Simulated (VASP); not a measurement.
# TaRu (P4/mmm) in VASP: single point with LDA

Aim: the single point of TaRu with LDA.

Everything below comes from runs of VASP 6.6.1. Logs are shortened: lines on timing, memory, paths and dates and some standing lists are left out, and cuts for length are marked.

### Step 1. The cell of the first run

It takes space group P4/mmm (No. 123, tetragonal). Conventional cell: a = 2.998 Å, b = 2.998 Å, c = 3.380 Å, α = 90.00°, β = 90.00°, γ = 90.00°. Ta (site symmetry 4/mmm) has 8 Ru at 2.71 Å and 6 Ta at 3.00 to 3.38 Å within 3.6 Å. Within 3.6 Å of Ru (site symmetry 4/mmm) lie 8 Ta at 2.71 Å and 6 Ru at 3.00 to 3.38 Å.

### Step 2. Single point, LDA

Contents of INCAR:

```
PREC = Accurate
ENCUT = 500
EDIFF = 1E-6
ISMEAR = -1
SIGMA = 0.1
LREAL = False
LASPH = True
NELM = 120
ALGO = Normal
ISIF = 2
LWAVE = False
LCHARG = False
NBANDS = 20
GGA_COMPAT = False
```

Contents of KPOINTS:

```
regular mesh
0
Gamma
  8 8 5
```

Contents of POSCAR:

```
TaRu
1.0
    2.1201382312     -2.1201502104      0.0000000000
    2.1201382312      2.1201502104      0.0000000000
    0.0000000000      0.0000000000      3.3795156529
Ta Ru
1 1
Direct
    0.5000000000      0.5000000000      0.5000000000
    0.0000000000      0.0000000000      0.0000000000
```

Potentials or basis: VASP PAW LDA potentials, release 64 (Ta_pv, Ru_pv).

Run with:

```console
$ cat potpaw_LDA.64/Ta_pv/POTCAR potpaw_LDA.64/Ru_pv/POTCAR > POTCAR
$ mpirun -np 1 vasp_std > vasp.out
```

OUTCAR:

```text
PREC = Accurate
   ENCUT = 500
   EDIFF = 1E-6
   ISMEAR = -1
   LREAL = False
   LASPH = True
   NELM = 120
   ISIF = 2

 ion  position               nearest neighbor table
   1  0.500  0.500  0.500-   2 2.71   2 2.71   2 2.71   2 2.71   2 2.71   2 2.71   2 2.71   2 2.71

   2  0.000  0.000  0.000-   1 2.71   1 2.71   1 2.71   1 2.71   1 2.71   1 2.71   1 2.71   1 2.71

  LATTYP: Found a simple tetragonal cell.
 ALAT       =     2.9983367113
 C/A-ratio  =     1.1271301319

  Lattice vectors:

 A1 = (   2.1201382312,  -2.1201502104,   0.0000000000)
 A2 = (   2.1201382312,   2.1201502104,   0.0000000000)
 A3 = (   0.0000000000,   0.0000000000,   3.3795156529)

Analysis of symmetry for initial positions (statically):
=====================================================================
 Subroutine PRICEL returns:
 Original cell was already a primitive cell.

 Routine SETGRP: Setting up the symmetry group for a
 simple tetragonal supercell.

 Subroutine GETGRP returns: Found 16 space group operations
 (whereof 16 operations were pure point group operations)
 out of a pool of 16 trial point group operations.

The static configuration has the point symmetry D_4h.

Analysis of symmetry for dynamics (positions and initial velocities):
=====================================================================
 Subroutine PRICEL returns:
 Original cell was already a primitive cell.

 Routine SETGRP: Setting up the symmetry group for a
 simple tetragonal supercell.

 Subroutine GETGRP returns: Found 16 space group operations
 (whereof 16 operations were pure point group operations)
 out of a pool of 16 trial point group operations.

The dynamic configuration has the point symmetry D_4h.

 Subroutine INISYM returns: Found 16 space group operations
 (whereof 16 operations are pure point group operations),
 and found     1 'primitive' translations

----------------------------------------------------------------------------------------

                                     Primitive cell

  volume of cell :      30.3819

  direct lattice vectors                    reciprocal lattice vectors
     2.120138231 -2.120150210  0.000000000     0.235833679 -0.235832347  0.000000000
     2.120138231  2.120150210  0.000000000     0.235833679  0.235832347  0.000000000
     0.000000000  0.000000000  3.379515653     0.000000000  0.000000000  0.295900390

  length of vectors
[... 72 lines left out ...]
 SYSTEM =  unknown system
   PREC   = accura    normal or accurate (medium, high low for compatibility)
   ISTART =      0    job   : 0-new  1-cont  2-samecut
   ICHARG =      2    charge: 1-file 2-atom 10-const
   ISPIN  =      1    spin polarized calculation?
   LNONCOLLINEAR =      F non collinear calculations
   LSORBIT =      F    spin-orbit coupling
   LASPH  =      T    aspherical Exc in radial PAW
   ENCUT  =  500.0 eV  36.75 Ry    6.06 a.u.   5.47  5.47  6.16*2*pi/ulx,y,z
   NELM   =    120;   NELMIN=  2; NELMDL= -5     # of ELM steps
   EDIFF  = 0.1E-05   stopping-criterion for ELM
   LREAL  =      F    real-space projection
   EDIFFG = 0.1E-04   stopping-criterion for IOM
   NSW    =      0    number of steps for IOM
   IBRION =     -1    ionic relax: 0-MD 1-quasi-New 2-CG
   NFREE  =      0    steps in history (QN), initial steepest desc. (CG)
   ISIF   =      2    stress and relaxation
   ISYM   =      2    0-nonsym 1-usesym 2-fastsym
   POTIM  = 0.5000    time-step for ionic-motion
   TEBEG  =    0.0;   TEEND  =   0.0 temperature during run
   PSTRESS=    0.0 pullay stress
   NELECT =      25.0000    total number of electrons
   NUPDOWN=      -1.0000    fix difference up-down
   EMIN   =  10.00;   EMAX   =-10.00  energy-range for DOS
   EFERMI =   0.00;   METHOD = LEGACY
   ISMEAR =    -1;   SIGMA  =   0.10  broadening in eV -4-tet -1-fermi 0-gaus
   EFERMI_NEDOS =   21; number of points for ismear=-14 and -15
   IALGO  =     38    algorithm
   IMIX   =      4    mixing-type and parameters
     AMIX     =   0.40;   BMIX     =  1.00
     AMIX_MAG =   1.60;   BMIX_MAG =  1.00
  volume/ion in A,a.u.               =      15.19       102.51
  Fermi-wavevector in a.u.,A,eV,Ry     =   1.534086  2.899002 32.020227  2.353420
  Thomas-Fermi vector in A             =   2.641063
   LORBIT       =      0    0 simple, 1 ext, 2 COOP (PROOUT), +10 PAW based schemes
   GGA     = CA    functional components
   LHFCALC =     F    Hartree Fock is set to
   AEXX    =    0.0000 exact exchange contribution
   IVDW    =     0    specifies the selected vdW correction
   LEPSILON=     F    determine dielectric tensor
   LRPA    =     F    only Hartree local field effects (RPA)
 non-spin polarized calculation
  energy-cutoff  :      500.00
  volume of cell :       30.38
 maximum number of plane-waves:       805
 NGX is ok and might be reduce to    24

 number of electron      25.0000002 magnetization

 Free energy of the ion-electron system (eV)
  ---------------------------------------------------
  ext. energy  EPLUGINS =         0.00000000
  ---------------------------------------------------
  free energy    TOTEN  =       -24.07145741 eV

  energy without entropy =      -23.99358575  energy(sigma->0) =      -24.03252158

 E-fermi :   9.6604     XC(G=0): -13.7027

 val. band max:        9.6188008872   @ k =   0.5000   0.3750   0.4000
 cond. band min:       9.6926477612   @ k =   0.5000   0.5000   0.4000
 fundamental gap:      0.0738468741
 Fermi energy:         9.6603745862

 k-point     1 :       0.0000    0.0000    0.0000
  band No.  band energies     occupation
      1     -33.0945      2.00000
      2     -33.0051      2.00000
      3     -33.0050      2.00000
      4     -24.8450      2.00000
      5     -24.6777      2.00000
      6     -24.6777      2.00000
[... 541 lines left out ...]
     19      19.9047      0.00000
     20      21.6997      0.00000

 [... further k-points ...]
[... 5 lines left out ...]
  --------------------------------------------------------------------------------------
  -------------------------------------------------------------------------------------
  Total        0.2007142      0.2007164      0.1885755      0.0000000      0.0000000      0.0000000
  in kB       10.5845733     10.5846929      9.9444472      0.0000000      0.0000000      0.0000000
  external PRESSURE =      10.3712378 kB  Pullay stress =       0.0000000 kB

 VOLUME and BASIS-vectors are now :
 -----------------------------------------------------------------------------
  energy-cutoff  :      500.00
  volume of cell :       30.38
      direct lattice vectors                 reciprocal lattice vectors
     2.120138231 -2.120150210  0.000000000     0.235833679 -0.235832347  0.000000000
     2.120138231  2.120150210  0.000000000     0.235833679  0.235832347  0.000000000
     0.000000000  0.000000000  3.379515653     0.000000000  0.000000000  0.295900390

 POSITION                                       TOTAL-FORCE (eV/Angst)
 -----------------------------------------------------------------------------------
      2.12014      0.00000      1.68976        -0.000000     -0.000000      0.000000
      0.00000      0.00000      0.00000         0.000000      0.000000      0.000000
 -----------------------------------------------------------------------------------
    total drift:                                0.000000      0.000000     -0.000000

  FREE ENERGIE OF THE ION-ELECTRON SYSTEM (eV)
  ---------------------------------------------------
  free  energy   TOTEN  =       -24.0714574127 eV

  energy  without entropy=      -23.9935857470  energy(sigma->0) =      -24.03252158
```

stdout:

```text
POSCAR found type information on POSCAR TaRu
 POSCAR found :  2 types and       2 ions
 scaLAPACK will be used
 LDA part: xc-table for (Slater(with rela. corr.)+CA(PZ))
 , standard interpolation
 POSCAR, INCAR and KPOINTS ok, starting setup
 FFT: planning ... GRIDC
 FFT: planning ... GRID_SOFT
 FFT: planning ... GRID
 WAVECAR not read
 entering main loop
```

Run time: 9.8 s. Hardware: 1 thread of Intel Xeon 8481C, shared host; peak memory 0.15 GiB.

Results:

```yaml
Free_energy: -24.0715 eV
Pressure: 1.0 GPa
Band_gap_on_the_k_mesh: zero (an odd number of electrons rules out a gap without spin polarisation)
```

Caveat: the k points lie up to 0.37 Å⁻¹ apart, too coarse for converged energies and pressures of a metal; spin-orbit coupling is left out, which moves the levels of the heavy elements.

The gap in the log of VASP goes by the Fermi energy; the results here count the filled bands.